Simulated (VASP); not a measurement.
# Al in VASP: relaxation of the atoms with PBEsol

Aim: the relaxation of the atoms of Al with PBEsol.

Program: VASP 6.6.1. These are calculated values, not measurements. Logs are shortened: lines on timing, memory, paths and dates and some standing lists are left out, and cuts for length are marked.

## Step 1: The cell of the first run

The cell holds a slab with vacuum, 5 atoms: a = 2.839 Å, b = 2.839 Å, c = 24.274 Å, α = 90.00°, β = 90.00°, γ = 120.00°.

## Step 2: Relaxation of the atoms, PBEsol

INCAR

```
SYSTEM = Al
PREC = Accurate ; ENCUT = 520
EDIFF = 1E-6 ; ISMEAR = 0
SIGMA = 0.1 ; LREAL = .False.
LASPH = .True. ; NELM = 80
ALGO = Normal ; ISIF = 2
LWAVE = .False. ; LCHARG = .False.
LDIPOL = .True. ; IDIPOL = 3
DIPOL = 0.5 0.5 0.500 ; GGA = PS
IBRION = 2 ; NSW = 80
EDIFFG = -0.02
```

KPOINTS

```
Automatic mesh
0
Gamma
  12 12 1
  0 0 0
```

POSCAR

```
Al
1.0
    2.8394270070      0.0000000000      0.0000000000
   -1.4197135035      2.4590159203      0.0000000000
    0.0000000000      0.0000000000     24.2735297720
Al
5
Direct
    0.6666666667      0.3333333333      0.3089785487
    0.3333333333      0.6666666667      0.4044892743
    0.0000000000      0.0000000000      0.5000000000
    0.6666666667      0.3333333333      0.5955107257
    0.3333333333      0.6666666667      0.6910214513
```

Potentials or basis: VASP PAW PBE potentials, release 64 (Al).

Started as:

```sh
> cat potpaw_PBE.64/Al/POTCAR > POTCAR
> mpirun -np 1 vasp_std > vasp.out
```

OUTCAR:

```text
SYSTEM = Al
   PREC = Accurate
   ENCUT = 520
   EDIFF = 1E-6
   ISMEAR = 0
   LREAL = .False.
   LASPH = .True.
   NELM = 80
   ISIF = 2
   GGA = PS
   IBRION = 2
   NSW = 80
   EDIFFG = -0.02

 ion  position               nearest neighbor table
   1  0.667  0.333  0.309-   2 2.84   2 2.84   2 2.84
   2  0.333  0.667  0.404-   1 2.84   1 2.84   1 2.84   3 2.84   3 2.84   3 2.84
   3  0.000  0.000  0.500-   2 2.84   4 2.84   4 2.84   2 2.84   4 2.84   2 2.84
   4  0.667  0.333  0.596-   5 2.84   5 2.84   5 2.84   3 2.84   3 2.84   3 2.84
   5  0.333  0.667  0.691-   4 2.84   4 2.84   4 2.84

  LATTYP: Found a hexagonal cell.
 ALAT       =     2.8394270070
 C/A-ratio  =     8.5487423033

  Lattice vectors:

 A1 = (   2.8394270070,   0.0000000000,   0.0000000000)
 A2 = (  -1.4197135035,   2.4590159203,   0.0000000000)
 A3 = (   0.0000000000,   0.0000000000,  24.2735297720)

Analysis of symmetry for initial positions (statically):
=====================================================================
 Subroutine PRICEL returns:
 Original cell was already a primitive cell.

 Routine SETGRP: Setting up the symmetry group for a
 hexagonal supercell.

 Subroutine GETGRP returns: Found 12 space group operations
 (whereof 12 operations were pure point group operations)
 out of a pool of 24 trial point group operations.

The static configuration has the point symmetry D_3d.

Analysis of symmetry for dynamics (positions and initial velocities):
=====================================================================
 Subroutine PRICEL returns:
 Original cell was already a primitive cell.

 Routine SETGRP: Setting up the symmetry group for a
 hexagonal supercell.

 Subroutine GETGRP returns: Found 12 space group operations
 (whereof 12 operations were pure point group operations)
 out of a pool of 24 trial point group operations.

The dynamic configuration has the point symmetry D_3d.

 Subroutine INISYM returns: Found 12 space group operations
 (whereof 12 operations are pure point group operations),
 and found     1 'primitive' translations

----------------------------------------------------------------------------------------

                                     Primitive cell

  volume of cell :     169.4825

  direct lattice vectors                    reciprocal lattice vectors
     2.839427007  0.000000000  0.000000000     0.352183732  0.203333372  0.000000000
    -1.419713503  2.459015920  0.000000000     0.000000000  0.406666745  0.000000000
     0.000000000  0.000000000 24.273529772     0.000000000  0.000000000  0.041197140

  length of vectors
     2.839427007  2.839427007 24.273529772     0.406666745  0.406666745  0.041197140

  position of ions in fractional coordinates (direct lattice)
     0.666666667  0.333333333  0.308978549
     0.333333333  0.666666667  0.404489274
     0.000000000  0.000000000  0.500000000
     0.666666667  0.333333333  0.595510726
     0.333333333  0.666666667  0.691021451

  ion indices of the primitive-cell ions
   primitive index   ion index
                 1           1
                 2           2
                 3           3
                 4           4
                 5           5

----------------------------------------------------------------------------------------

 KPOINTS: Automatic mesh

Automatic generation of k-mesh.
 Grid dimensions read from file:
 generate k-points for:   12   12    1

 Generating k-lattice:

  Cartesian coordinates                     Fractional coordinates (reciprocal lattice)
     0.029348644  0.016944448  0.000000000     0.083333333 -0.000000000  0.000000000
     0.000000000  0.033888895  0.000000000     0.000000000  0.083333333  0.000000000
     0.000000000  0.000000000  0.041197140     0.000000000  0.000000000  1.000000000

  Length of vectors
     0.033888895  0.033888895  0.041197140
[... 35 lines left out ...]
   ions per type =               5
   NGX,Y,Z   is equivalent  to a cutoff of  14.05, 14.05, 13.15 a.u.
   NGXF,Y,Z  is equivalent  to a cutoff of  28.10, 28.10, 26.30 a.u.
 SYSTEM =  Al
   PREC   = accura    normal or accurate (medium, high low for compatibility)
   ISTART =      0    job   : 0-new  1-cont  2-samecut
   ICHARG =      2    charge: 1-file 2-atom 10-const
   ISPIN  =      1    spin polarized calculation?
   LNONCOLLINEAR =      F non collinear calculations
   LSORBIT =      F    spin-orbit coupling
   LASPH  =      T    aspherical Exc in radial PAW
   ENCUT  =  520.0 eV  38.22 Ry    6.18 a.u.   5.28  5.28 45.13*2*pi/ulx,y,z
   NELM   =     80;   NELMIN=  2; NELMDL= -5     # of ELM steps
   EDIFF  = 0.1E-05   stopping-criterion for ELM
   LREAL  =      F    real-space projection
   EDIFFG = -.2E-01   stopping-criterion for IOM
   NSW    =     80    number of steps for IOM
   IBRION =      2    ionic relax: 0-MD 1-quasi-New 2-CG
   NFREE  =      1    steps in history (QN), initial steepest desc. (CG)
   ISIF   =      2    stress and relaxation
   ISYM   =      2    0-nonsym 1-usesym 2-fastsym
   POTIM  = 0.5000    time-step for ionic-motion
   TEBEG  =    0.0;   TEEND  =   0.0 temperature during run
   PSTRESS=    0.0 pullay stress
   NELECT =      15.0000    total number of electrons
   NUPDOWN=      -1.0000    fix difference up-down
   EMIN   =  10.00;   EMAX   =-10.00  energy-range for DOS
   EFERMI =   0.00;   METHOD = LEGACY
   ISMEAR =     0;   SIGMA  =   0.10  broadening in eV -4-tet -1-fermi 0-gaus
   EFERMI_NEDOS =   21; number of points for ismear=-14 and -15
   IALGO  =     38    algorithm
   IMIX   =      4    mixing-type and parameters
     AMIX     =   0.40;   BMIX     =  1.00
     AMIX_MAG =   1.60;   BMIX_MAG =  1.00
  volume/ion in A,a.u.               =      33.90       228.74
  Fermi-wavevector in a.u.,A,eV,Ry     =   0.729564  1.378677  7.241893  0.532264
  Thomas-Fermi vector in A             =   1.821318
   LORBIT       =      0    0 simple, 1 ext, 2 COOP (PROOUT), +10 PAW based schemes
   GGA     = PS    functional components
   LHFCALC =     F    Hartree Fock is set to
   AEXX    =    0.0000 exact exchange contribution
   IVDW    =     0    specifies the selected vdW correction
   LEPSILON=     F    determine dielectric tensor
   LRPA    =     F    only Hartree local field effects (RPA)
 conjugate gradient relaxation of ions
 non-spin polarized calculation
 Gauss-broadening in eV      SIGMA  =   0.10
  energy-cutoff  :      520.00
  volume of cell :      169.48
 maximum number of plane-waves:      4597
 NGX is ok and might be reduce to    24

--------------------------------------- Ionic step        1  -------------------------------------------

 number of electron      15.0000000 magnetization

 Free energy of the ion-electron system (eV)
  ---------------------------------------------------
  ext. energy  EPLUGINS =         0.00000000
  ---------------------------------------------------
  free energy    TOTEN  =       -19.63754918 eV

  energy without entropy =      -19.62766260  energy(sigma->0) =      -19.63260589

------------------------ aborting loop because EDIFF is reached ----------------------------------------

  FORCE on cell =-STRESS in cart. coord.  units (eV):
  Direction    XX          YY          ZZ          XY          YZ          ZX
  --------------------------------------------------------------------------------------
  -------------------------------------------------------------------------------------
  Total       -1.5931839     -1.5931839      0.6517511      0.0000000      0.0000000     -0.0000000
  in kB      -15.0609199    -15.0609199      6.1612294      0.0000000      0.0000000     -0.0000000
  external PRESSURE =      -7.9868701 kB  Pullay stress =       0.0000000 kB
[... 65 lines left out ...]
--------------------------------------- Ionic step        3  -------------------------------------------

 number of electron      15.0000000 magnetization

 dipolmoment           0.000000      0.000000     -0.000000 electrons x Angstroem

------------------------ aborting loop because EDIFF is reached ----------------------------------------

  FORCE on cell =-STRESS in cart. coord.  units (eV):
  Direction    XX          YY          ZZ          XY          YZ          ZX
  --------------------------------------------------------------------------------------
  -------------------------------------------------------------------------------------
  Total       -1.6225090     -1.6225090      0.3808108      0.0000000      0.0000000     -0.0000000
  in kB      -15.3381406    -15.3381406      3.5999367      0.0000000      0.0000000     -0.0000000
  external PRESSURE =      -9.0254482 kB  Pullay stress =       0.0000000 kB
[... 143 lines left out ...]
--------------------------------------- Ionic step        7  -------------------------------------------

 number of electron      15.0000000 magnetization

 dipolmoment           0.000000      0.000000      0.000000 electrons x Angstroem

 Free energy of the ion-electron system (eV)
  ---------------------------------------------------
  ext. energy  EPLUGINS =         0.00000000
  ---------------------------------------------------
  free energy    TOTEN  =       -19.64161981 eV

  energy without entropy =      -19.63155736  energy(sigma->0) =      -19.63658858

 E-fermi :   1.7756     XC(G=0):  -5.7492

 val. band max:        1.7678084045   @ k =   0.2500   0.1667   0.0000
 cond. band min:       1.8287865214   @ k =   0.3333   0.2500   0.0000
 fundamental gap:      0.0609781169
 Fermi energy:         1.7756476001

 k-point     1 :       0.0000    0.0000    0.0000
  band No.  band energies     occupation
      1      -9.2038      2.00000
      2      -8.4911      2.00000
      3      -7.3881      2.00000
      4      -5.8842      2.00000
      5      -3.9547      2.00000
      6      -1.9064      2.00000
      7       0.5193      2.00000
      8       2.8847      0.00000
      9       4.7947      0.00000
     10       5.8863      0.00000
     11       6.0208      0.00000
[... 240 lines left out ...]
  band No.  band energies     occupation
      1      -1.3284      2.00000
      2      -1.3284      2.00000
      3      -1.2660      2.00000
      4      -0.7265      2.00000
      5      -0.6006      2.00000
      6      -0.6006      2.00000
      7       0.2005      2.00000
      8       0.2005      2.00000
      9       0.6964      2.00000
     10       1.4535      1.99999
     11       2.4834      0.00000

------------------------ aborting loop because EDIFF is reached ----------------------------------------

 vacuum level on the upper side and lower side of the slab       (xc-potential included)        -0.300        -0.300

  FORCE on cell =-STRESS in cart. coord.  units (eV):
  Direction    XX          YY          ZZ          XY          YZ          ZX
  --------------------------------------------------------------------------------------
  -------------------------------------------------------------------------------------
  Total       -1.7208548     -1.7208548      0.0520823     -0.0000000      0.0000000      0.0000000
  in kB      -16.2678373    -16.2678373      0.4923517     -0.0000000      0.0000000      0.0000000
  external PRESSURE =     -10.6811077 kB  Pullay stress =       0.0000000 kB
[... 20 lines left out ...]
  FREE ENERGIE OF THE ION-ELECTRON SYSTEM (eV)
  ---------------------------------------------------
  free  energy   TOTEN  =       -19.6416198108 eV

  energy  without entropy=      -19.6315573587  energy(sigma->0) =      -19.63658858

 reached required accuracy - stopping structural energy minimisation

 vacuum level on the upper side and lower side of the slab         5.687         5.687
```

It took 90 s on 1 thread of AMD EPYC 9R45 (Zen 5), shared host; peak memory 0.29 GiB.

Results:

- Free energy: -19.6416 eV
- Energy gained by relaxing: 0.8 meV/atom
- Ionic steps: 7
- Largest force after relaxing: 0.005 eV/Å
- Band gap on the k mesh: zero (an odd number of electrons rules out a gap without spin polarisation)

Forces on the atoms (eV/Å):
```
Al   0.000  0.000 -0.003
Al   0.000  0.000 -0.005
Al   0.000  0.000  0.000
Al   0.000  0.000  0.005
Al   0.000  0.000  0.003
```

The path:
| step | energy change (eV) | largest force (eV/Å) | pressure (GPa) |
| --- | --- | --- | --- |
| 1 | 0.0000 | 0.1122 | -0.80 |
| 2 | -0.0016 | 0.0822 | -0.84 |
| 3 | -0.0028 | 0.0303 | -0.90 |
| 4 | -0.0028 | 0.0332 | -0.91 |
| 5 | -0.0030 | 0.0301 | -0.92 |
| 6 | -0.0035 | 0.0217 | -0.97 |
| 7 | -0.0041 | 0.0053 | -1.07 |

Final structure:
```
Al
1.0
     2.83943    0.00000    0.00000
    -1.41971    2.45902    0.00000
     0.00000    0.00000   24.27353
Al
5
Direct
  0.66667 0.33333 0.30736
  0.33333 0.66667 0.40426
  0.00000 0.00000 0.50000
  0.66667 0.33333 0.59574
  0.33333 0.66667 0.69264
```

Caveat: the PAW data sets were made with another functional, which shifts forces and pressure a little.

The gap in the log of VASP goes by the Fermi energy; the results here count the filled bands.